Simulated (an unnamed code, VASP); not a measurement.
## Rh in VASP and in the unnamed code

INCAR

```
SYSTEM = Rh
PREC     = Accurate       ! precision mode
ENCUT    = 600            ! plane-wave cutoff, eV
EDIFF    = 1E-7           ! SCF threshold, eV
ISMEAR   = 0              ! smearing method
SIGMA    = 0.1            ! smearing width, eV
LREAL    = .False.        ! projectors in reciprocal space
LASPH    = .True.         ! aspherical terms in the spheres
NELM     = 100            ! most SCF steps
ALGO     = Fast           ! electronic algorithm
ISIF     = 3              ! what is computed and relaxed
LWAVE    = .False.        ! write WAVECAR
LCHARG   = .False.        ! write CHGCAR
GGA      = PE             ! functional
IBRION   = 2              ! ionic algorithm
NSW      = 100            ! ionic steps
EDIFFG   = -0.002         ! ionic threshold
```

Contents of KPOINTS:

```
regular mesh
0
Gamma
  18 18 18
  0 0 0
```

File POSCAR:

```
Rh
1.0
    0.0000000000      1.9029860900      1.9029860900
    1.9029860900      0.0000000000      1.9029860900
    1.9029860900      1.9029860900      0.0000000000
Rh
1
Direct
    0.0000000000      0.0000000000      0.0000000000
```

Input for the unnamed code:

```yaml
crystal:
  lattice:
    - [0.0, 1.90298609, 1.90298609]
    - [1.90298609, 0.0, 1.90298609]
    - [1.90298609, 1.90298609, 0.0]
  atoms:
    - { symbol: Rh, position: [0.0, 0.0, 0.0] }
basis:
  ecutwfc: 420
kpoints:
  mp_grid: { grid: [18, 18, 18] }
hamiltonian:
  xc: pbe
  pseudopotentials: { kind: paw, paw: { folder: soft_1 } }
scf:
  occupations: { method: gaussian, width: 0.1 }
output:
  forces: true
  stress: true
  eigenvalues: true
  write_density: true
  write_potential: true
  elf: true
  volumetric_format: npy
relax:
  adjacent_minimum: "off"
  f_tol: 0.002
  max_steps: 80
  cell: { stress_tol: 0.02 }
```

Alike in both runs: task relaxation of cell and atoms; functional PBE; k mesh 18 × 18 × 18; occupations gaussian, width 0.1 eV; no spin polarisation.

|  | VASP | unnamed code |
| --- | --- | --- |
| version | VASP 6.6.1 | unnamed code |
| potentials or method | VASP PAW PBE potentials, release 64 (Rh_pv) | scalar-relativistic, plane waves, PAW |
| plane-wave cutoff (eV) | 600 | 420 |
| valence electrons in the cell | 15 | 17 |

The unnamed code gave:

| Item | Value |
| --- | --- |
| gap on the k mesh at the Fermi level, each at its own relaxed structure (eV) | none |
| relaxed volume (Å³/atom) | 14.05 |
| relaxed length of the cell vector where the two differ most in proportion (Å) | 2.708 |

**Question.** Estimate VASP's values.

**Answer.** gap on the k mesh at the Fermi level, each at its own relaxed structure (eV): none; relaxed volume (Å³/atom): 14.04; relaxed length of the cell vector where the two differ most in proportion (Å): 2.708.

A gap of «none» marks a metal or a gap that the smearing closes. VASP's potentials hold 15 valence electrons a cell and the unnamed code's 17, so a difference there can come from the potentials and not from the codes.

How long it took:

- unnamed code: 1.7 s of wall time on 4 threads of an AMD EPYC 9R45 (Zen 5), started by `dft run input.yaml --threads 4 --pin off --max-ram 10240MiB --backend cpu --events-out ev --progress --plain --runs-dir out`.

Each run was timed once on a shared host, so it is rough. The unnamed code's time covers its whole relaxation, of 5 steps. The unnamed code was a development build. These times show the scale of the cost.
